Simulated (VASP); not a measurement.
# LiTlS2 (P-4m2) in VASP: notebook

LiTlS2 is run at these levels: LDA; tasks: single point.

Program: VASP 6.6.1. These are calculated values, not measurements. Logs are shortened: lines on timing, memory, paths and dates and some standing lists are left out, and cuts for length are marked.

## 1. The cell of the first run

The structure is tetragonal, space group P-4m2 (No. 115). Conventional cell: a = 4.067 Å, b = 4.067 Å, c = 5.719 Å, α = 90.00°, β = 90.00°, γ = 90.00°. Li (site symmetry -4m2) has 4 S at 2.42 Å within 3.2 Å. S (site symmetry 2mm) has 2 Li at 2.42 Å and 2 Tl at 2.55 Å within 3.2 Å. Within 3.4 Å of Tl (site symmetry -4m2) lie 4 S at 2.55 Å.

## 2. Single point, LDA

Contents of INCAR:

```
  ALGO = Normal
  EDIFF = 1E-6
  ENCUT = 750
  GGA = CA
  GGA_COMPAT = F
  ISIF = 2
  ISMEAR = 0
  LASPH = T
  LCHARG = F
  LREAL = F
  LWAVE = F
  NBANDS = 22
  NELM = 120
  PREC = Accurate
  SIGMA = 0.01
```

Contents of KPOINTS:

```
k-points
0
Gamma
  4 4 4
```

Contents of POSCAR:

```
LiTlS2
1.0
    4.0667718546      0.0000000000      0.0000000000
    0.0000000000      4.0667718546      0.0000000000
    0.0000000000      0.0000000000      5.7187778110
Li S Tl
1 2 1
Direct
    0.0000000000      0.0000000000      0.0000000000
    0.0000000000      0.5000000000      0.2309016903
    0.5000000000      0.0000000000      0.7690983097
    0.5000000000      0.5000000000      0.5000000000
```

Potentials or basis: VASP PAW LDA potentials, release 64 (Li_sv, S, Tl_d).

Run with:

```console
cat potpaw_LDA.64/Li_sv/POTCAR potpaw_LDA.64/S/POTCAR potpaw_LDA.64/Tl_d/POTCAR > POTCAR
mpirun -np 1 vasp_std > vasp.out
```

OUTCAR:

```text
EDIFF = 1E-6
   ENCUT = 750
   GGA = CA
   ISIF = 2
   ISMEAR = 0
   LASPH = T
   LREAL = F
   NELM = 120
   PREC = Accurate

 ion  position               nearest neighbor table
   1  0.000  0.000  0.000-   2 2.42   3 2.42   2 2.42   3 2.42
   2  0.000  0.500  0.231-   1 2.42   1 2.42   4 2.55   4 2.55
   3  0.500  0.000  0.769-   1 2.42   1 2.42   4 2.55   4 2.55
   4  0.500  0.500  0.500-   2 2.55   3 2.55   3 2.55   2 2.55

  LATTYP: Found a simple tetragonal cell.
 ALAT       =     4.0667718546
 C/A-ratio  =     1.4062204656

  Lattice vectors:

 A1 = (   4.0667718546,   0.0000000000,   0.0000000000)
 A2 = (   0.0000000000,   4.0667718546,   0.0000000000)
 A3 = (   0.0000000000,   0.0000000000,   5.7187778110)

Analysis of symmetry for initial positions (statically):
=====================================================================
 Subroutine PRICEL returns:
 Original cell was already a primitive cell.

 Routine SETGRP: Setting up the symmetry group for a
 simple tetragonal supercell.

 Subroutine GETGRP returns: Found  8 space group operations
 (whereof  8 operations were pure point group operations)
 out of a pool of 16 trial point group operations.

The static configuration has the point symmetry D_2d.

Analysis of symmetry for dynamics (positions and initial velocities):
=====================================================================
 Subroutine PRICEL returns:
 Original cell was already a primitive cell.

 Routine SETGRP: Setting up the symmetry group for a
 simple tetragonal supercell.

 Subroutine GETGRP returns: Found  8 space group operations
 (whereof  8 operations were pure point group operations)
 out of a pool of 16 trial point group operations.

The dynamic configuration has the point symmetry D_2d.

 Subroutine INISYM returns: Found  8 space group operations
 (whereof  8 operations are pure point group operations),
 and found     1 'primitive' translations

----------------------------------------------------------------------------------------

                                     Primitive cell

  volume of cell :      94.5808

  direct lattice vectors                    reciprocal lattice vectors
     4.066771855  0.000000000  0.000000000     0.245895279  0.000000000  0.000000000
     0.000000000  4.066771855  0.000000000     0.000000000  0.245895279  0.000000000
     0.000000000  0.000000000  5.718777811     0.000000000  0.000000000  0.174862538

  length of vectors
     4.066771855  4.066771855  5.718777811     0.245895279  0.245895279  0.174862538

  position of ions in fractional coordinates (direct lattice)
     0.000000000  0.000000000  0.000000000
     0.000000000  0.500000000  0.230901690
     0.500000000  0.000000000  0.769098310
     0.500000000  0.500000000  0.500000000

  ion indices of the primitive-cell ions
   primitive index   ion index
                 1           1
                 2           2
                 3           3
                 4           4

----------------------------------------------------------------------------------------

 KPOINTS: k-points

Automatic generation of k-mesh.
 Grid dimensions read from file:
 generate k-points for:    4    4    4

 Generating k-lattice:

  Cartesian coordinates                     Fractional coordinates (reciprocal lattice)
     0.061473820  0.000000000  0.000000000     0.250000000  0.000000000  0.000000000
     0.000000000  0.061473820  0.000000000     0.000000000  0.250000000  0.000000000
     0.000000000  0.000000000  0.043715634     0.000000000  0.000000000  0.250000000

  Length of vectors
     0.061473820  0.061473820  0.043715634

  Shift w.r.t. Gamma in fractional coordinates (k-lattice)
     0.000000000  0.000000000  0.000000000

 Subroutine IBZKPT returns following result:
 ===========================================

 Found     18 irreducible k-points:

 Following reciprocal coordinates:
            Coordinates               Weight
  0.000000  0.000000  0.000000      1.000000
  0.250000  0.000000  0.000000      4.000000
  0.500000  0.000000  0.000000      2.000000
  0.250000  0.250000  0.000000      4.000000
  0.500000  0.250000  0.000000      4.000000
  0.500000  0.500000  0.000000      1.000000
[... 10 lines left out ...]
  0.500000  0.250000  0.500000      4.000000
  0.500000  0.500000  0.500000      1.000000
   k-points           NKPTS =     18   k-points in BZ     NKDIM =     18   number of bands    NBANDS=     22
   number of dos      NEDOS =    301   number of ions     NIONS =      4
   total plane-waves  NPLWV =  69984
   dimension x,y,z NGX =    36 NGY =   36 NGZ =   54
   dimension x,y,z NGXF=    72 NGYF=   72 NGZF=  108
   ions per type =               1   2   1
   NGX,Y,Z   is equivalent  to a cutoff of  14.72, 14.72, 15.70 a.u.
   NGXF,Y,Z  is equivalent  to a cutoff of  29.43, 29.43, 31.40 a.u.
 SYSTEM =  unknown system
   PREC   = accura    normal or accurate (medium, high low for compatibility)
   ISTART =      0    job   : 0-new  1-cont  2-samecut
   ICHARG =      2    charge: 1-file 2-atom 10-const
   ISPIN  =      1    spin polarized calculation?
   LNONCOLLINEAR =      F non collinear calculations
   LSORBIT =      F    spin-orbit coupling
   LASPH  =      T    aspherical Exc in radial PAW
   ENCUT  =  750.0 eV  55.12 Ry    7.42 a.u.   9.08  9.08 12.77*2*pi/ulx,y,z
   NELM   =    120;   NELMIN=  2; NELMDL= -5     # of ELM steps
   EDIFF  = 0.1E-05   stopping-criterion for ELM
   LREAL  =      F    real-space projection
[... 7 lines left out ...]
   TEBEG  =    0.0;   TEEND  =   0.0 temperature during run
   PSTRESS=    0.0 pullay stress
   NELECT =      28.0000    total number of electrons
   NUPDOWN=      -1.0000    fix difference up-down
   EMIN   =  10.00;   EMAX   =-10.00  energy-range for DOS
   EFERMI =   0.00;   METHOD = LEGACY
   ISMEAR =     0;   SIGMA  =   0.01  broadening in eV -4-tet -1-fermi 0-gaus
   EFERMI_NEDOS =   21; number of points for ismear=-14 and -15
   IALGO  =     38    algorithm
   IMIX   =      4    mixing-type and parameters
     AMIX     =   0.40;   BMIX     =  1.00
     AMIX_MAG =   1.60;   BMIX_MAG =  1.00
  volume/ion in A,a.u.               =      23.65       159.57
  Fermi-wavevector in a.u.,A,eV,Ry     =   1.091088  2.061858 16.197377  1.190474
  Thomas-Fermi vector in A             =   2.227326
   LORBIT       =      0    0 simple, 1 ext, 2 COOP (PROOUT), +10 PAW based schemes
   GGA     = CA    functional components
   LHFCALC =     F    Hartree Fock is set to
   AEXX    =    0.0000 exact exchange contribution
   IVDW    =     0    specifies the selected vdW correction
   LEPSILON=     F    determine dielectric tensor
   LRPA    =     F    only Hartree local field effects (RPA)
 non-spin polarized calculation
 Gauss-broadening in eV      SIGMA  =   0.01
  energy-cutoff  :      750.00
  volume of cell :       94.58
 maximum number of plane-waves:      4432
   NGX = 19   NGY = 19   NGZ = 25

 number of electron      27.9999999 magnetization

 Free energy of the ion-electron system (eV)
  ---------------------------------------------------
  ext. energy  EPLUGINS =         0.00000000
  ---------------------------------------------------
  free energy    TOTEN  =       -16.86764712 eV

  energy without entropy =      -16.86764712  energy(sigma->0) =      -16.86764712

 E-fermi :   2.2326     XC(G=0):  -9.0157

 val. band max:        2.1127321777   @ k =   0.0000   0.0000   0.0000
 cond. band min:       2.8755722422   @ k =   0.0000   0.0000   0.0000
 fundamental gap:      0.7628400645
 Fermi energy:         2.2326281823

 k-point     1 :       0.0000    0.0000    0.0000
  band No.  band energies     occupation
      1     -40.8677      2.00000
      2     -10.0673      2.00000
      3      -9.7900      2.00000
      4      -8.5209      2.00000
      5      -8.5209      2.00000
      6      -8.3876      2.00000
[... 14 lines left out ...]
     21      11.6444      0.00000
     22      13.1484      0.00000

 k-point     2 :       0.2500    0.0000    0.0000
  band No.  band energies     occupation
      1     -40.8676      2.00000
      2      -9.9654      2.00000
      3      -9.7969      2.00000
      4      -8.5155      2.00000
      5      -8.4230      2.00000
      6      -8.2852      2.00000
[... 14 lines left out ...]
     21      11.2114      0.00000
     22      11.5496      0.00000

 k-point     3 :       0.5000    0.0000    0.0000
  band No.  band energies     occupation
      1     -40.8674      2.00000
      2      -9.8711      2.00000
      3      -9.8197      2.00000
      4      -8.5099      2.00000
      5      -8.3840      2.00000
      6      -8.2866      2.00000
[... 14 lines left out ...]
     21      10.5186      0.00000
     22      10.9858      0.00000

 k-point     4 :       0.2500    0.2500    0.0000
  band No.  band energies     occupation
      1     -40.8674      2.00000
      2      -9.8933      2.00000
      3      -9.7935      2.00000
      4      -8.4870      2.00000
      5      -8.3620      2.00000
      6      -8.2943      2.00000
[... 14 lines left out ...]
     21      10.5205      0.00000
     22      10.7677      0.00000

 k-point     5 :       0.5000    0.2500    0.0000
  band No.  band energies     occupation
      1     -40.8673      2.00000
      2      -9.8360      2.00000
      3      -9.7987      2.00000
      4      -8.4445      2.00000
      5      -8.3329      2.00000
      6      -8.3269      2.00000
[... 14 lines left out ...]
     21      11.5556      0.00000
     22      11.8930      0.00000

 k-point     6 :       0.5000    0.5000    0.0000
  band No.  band energies     occupation
      1     -40.8671      2.00000
      2      -9.8002      2.00000
      3      -9.8002      2.00000
      4      -8.3654      2.00000
      5      -8.3421      2.00000
      6      -8.3037      2.00000
[... 14 lines left out ...]
     21      12.9635      0.00000
     22      12.9635      0.00000

 k-point     7 :       0.0000    0.0000    0.2500
  band No.  band energies     occupation
      1     -40.8677      2.00000
      2     -10.0110      2.00000
      3      -9.7985      2.00000
      4      -8.5227      2.00000
      5      -8.5227      2.00000
      6      -8.3835      2.00000
[... 174 lines left out ...]
      6      -8.2706      2.00000
[... 14 lines left out ...]
     21      10.2670      0.00000
     22      10.4901      0.00000

 k-point    15 :       0.5000    0.0000    0.5000
  band No.  band energies     occupation
      1     -40.8674      2.00000
      2      -9.8865      2.00000
      3      -9.7977      2.00000
      4      -8.5124      2.00000
      5      -8.3600      2.00000
      6      -8.2861      2.00000
[... 14 lines left out ...]
     21      10.2810      0.00000
     22      10.6916      0.00000

 k-point    16 :       0.2500    0.2500    0.5000
  band No.  band energies     occupation
      1     -40.8674      2.00000
      2      -9.8780      2.00000
      3      -9.7912      2.00000
      4      -8.4890      2.00000
      5      -8.3391      2.00000
      6      -8.2935      2.00000
[... 14 lines left out ...]
     21      10.1129      0.00000
     22      10.9652      0.00000

 k-point    17 :       0.5000    0.2500    0.5000
  band No.  band energies     occupation
      1     -40.8673      2.00000
      2      -9.8515      2.00000
      3      -9.7974      2.00000
      4      -8.4457      2.00000
      5      -8.3262      2.00000
      6      -8.3165      2.00000
[... 14 lines left out ...]
     21      10.7802      0.00000
     22      11.5876      0.00000

 k-point    18 :       0.5000    0.5000    0.5000
  band No.  band energies     occupation
      1     -40.8671      2.00000
      2      -9.8159      2.00000
      3      -9.8159      2.00000
      4      -8.3647      2.00000
      5      -8.3428      2.00000
      6      -8.2934      2.00000
[... 14 lines left out ...]
     21      10.1614      0.00000
     22      11.7032      0.00000

------------------------ aborting loop because EDIFF is reached ----------------------------------------

  FORCE on cell =-STRESS in cart. coord.  units (eV):
  Direction    XX          YY          ZZ          XY          YZ          ZX
  --------------------------------------------------------------------------------------
  -------------------------------------------------------------------------------------
  Total       -1.3747024     -1.3747024     -1.4802760      0.0000000      0.0000000      0.0000000
  in kB      -23.2871550    -23.2871550    -25.0755479      0.0000000      0.0000000      0.0000000
  external PRESSURE =     -23.8832859 kB  Pullay stress =       0.0000000 kB

 VOLUME and BASIS-vectors are now :
 -----------------------------------------------------------------------------
  energy-cutoff  :      750.00
  volume of cell :       94.58
      direct lattice vectors                 reciprocal lattice vectors
     4.066771855  0.000000000  0.000000000     0.245895279  0.000000000  0.000000000
     0.000000000  4.066771855  0.000000000     0.000000000  0.245895279  0.000000000
     0.000000000  0.000000000  5.718777811     0.000000000  0.000000000  0.174862538

 POSITION                                       TOTAL-FORCE (eV/Angst)
 -----------------------------------------------------------------------------------
      0.00000      0.00000      0.00000        -0.000000      0.000000      0.000000
      0.00000      2.03339      1.32048         0.000000      0.000000      0.053287
      2.03339      0.00000      4.39830         0.000000      0.000000     -0.053287
      2.03339      2.03339      2.85939        -0.000000     -0.000000      0.000000
 -----------------------------------------------------------------------------------
    total drift:                                0.000000      0.000000      0.000000

  FREE ENERGIE OF THE ION-ELECTRON SYSTEM (eV)
  ---------------------------------------------------
  free  energy   TOTEN  =       -16.8676471158 eV

  energy  without entropy=      -16.8676471158  energy(sigma->0) =      -16.86764712
```

It took 50 s on 1 thread of Intel Xeon 8481C, shared host; peak memory 0.24 GiB.

What came out:

```
Free energy            : -16.8676 eV
Pressure               : -2.4 GPa
Largest force          : 0.053 eV/Å
Band gap on the k mesh : 0.76 eV
```

Forces in eV/Å, atoms in the order of the input:
```
Li   0.000  0.000  0.000
S    0.000  0.000  0.053
S    0.000  0.000 -0.053
Tl   0.000  0.000  0.000
```

Levels at points of the mesh, in eV from the valence-band top:
| k point | band 10 | band 11 | band 12 | band 13 | band 14 | band 15 | band 16 | band 17 | band 18 | band 19 |
| --- | --- | --- | --- | --- | --- | --- | --- | --- | --- | --- |
| (0.00, 0.00, 0.00) | -1.72 | -1.72 | -0.22 | 0.00 | 0.00 | 0.76 | 3.46 | 5.62 | 6.28 | 6.28 |
| (0.50, 0.00, 0.00) | -2.26 | -2.08 | -1.62 | -0.98 | -0.46 | 2.53 | 5.70 | 5.72 | 6.62 | 6.99 |
| (0.50, 0.50, 0.00) | -2.19 | -1.92 | -1.75 | -1.75 | -1.13 | 2.04 | 3.46 | 3.46 | 6.92 | 9.22 |
| (0.00, 0.00, 0.50) | -1.32 | -1.24 | -1.24 | -0.67 | -0.67 | 2.35 | 3.70 | 5.24 | 7.20 | 7.26 |
| (0.50, 0.00, 0.50) | -3.10 | -0.91 | -0.83 | -0.56 | -0.45 | 1.19 | 5.23 | 6.16 | 6.54 | 7.16 |
| (0.50, 0.50, 0.50) | -2.92 | -2.11 | -2.11 | -1.65 | -1.50 | 3.43 | 5.36 | 5.36 | 7.47 | 7.47 |

Caveat: spin-orbit coupling is left out, which moves the levels of the heavy elements. A k mesh can miss the band edges.

## 3. Single point, LDA

Contents of INCAR:

```
SYSTEM = LiTlS2
PREC = Accurate
ENCUT = 750
EDIFF = 1E-6
ISMEAR = 0
SIGMA = 0.01
LREAL = .FALSE.
LASPH = .TRUE.
NELM = 120
ALGO = Normal
ISIF = 2
LWAVE = .FALSE.
LCHARG = .FALSE.
GGA = CA
NBANDS = 22
GGA_COMPAT = .FALSE.
```

Contents of KPOINTS:

```
Automatic mesh
0
G
  6 6 4
  0 0 0
```

POSCAR is that of step 2.

Potentials or basis: VASP PAW LDA potentials, release 64 (Li_sv, S, Tl_d).

Run with:

```console
cat potpaw_LDA.64/Li_sv/POTCAR potpaw_LDA.64/S/POTCAR potpaw_LDA.64/Tl_d/POTCAR > POTCAR
mpirun -np 1 vasp_std > vasp.out
```

It took 87 s on 1 thread of Intel Xeon 8481C, shared host; peak memory 0.28 GiB.

Results (log left out):

| Item | Value |
| --- | --- |
| Free energy | -16.8915 eV |
| Pressure | -2.4 GPa |
| Largest force | 0.060 eV/Å |
| Band gap on the k mesh | 0.77 eV |

Forces on the atoms (eV/Å):
```
Li   0.000  0.000  0.000
S    0.000  0.000  0.060
S    0.000  0.000 -0.060
Tl   0.000  0.000  0.000
```

Levels at points of the mesh, in eV from the valence-band top:
```
           k point  band 12  band 13  band 14  band 15  band 16  band 17
(0.00, 0.00, 0.00)    -0.21     0.00     0.00     0.77     3.47     5.62
(0.50, 0.00, 0.00)    -1.62    -0.98    -0.46     2.53     5.71     5.73
(0.50, 0.50, 0.00)    -1.75    -1.75    -1.13     2.05     3.47     3.47
(0.00, 0.00, 0.50)    -1.24    -0.67    -0.67     2.36     3.70     5.25
(0.50, 0.00, 0.50)    -0.83    -0.56    -0.45     1.19     5.24     6.16
(0.50, 0.50, 0.50)    -2.11    -1.64    -1.49     3.43     5.37     5.37
```

Caveat: spin-orbit coupling is left out, which moves the levels of the heavy elements. A k mesh can miss the band edges.
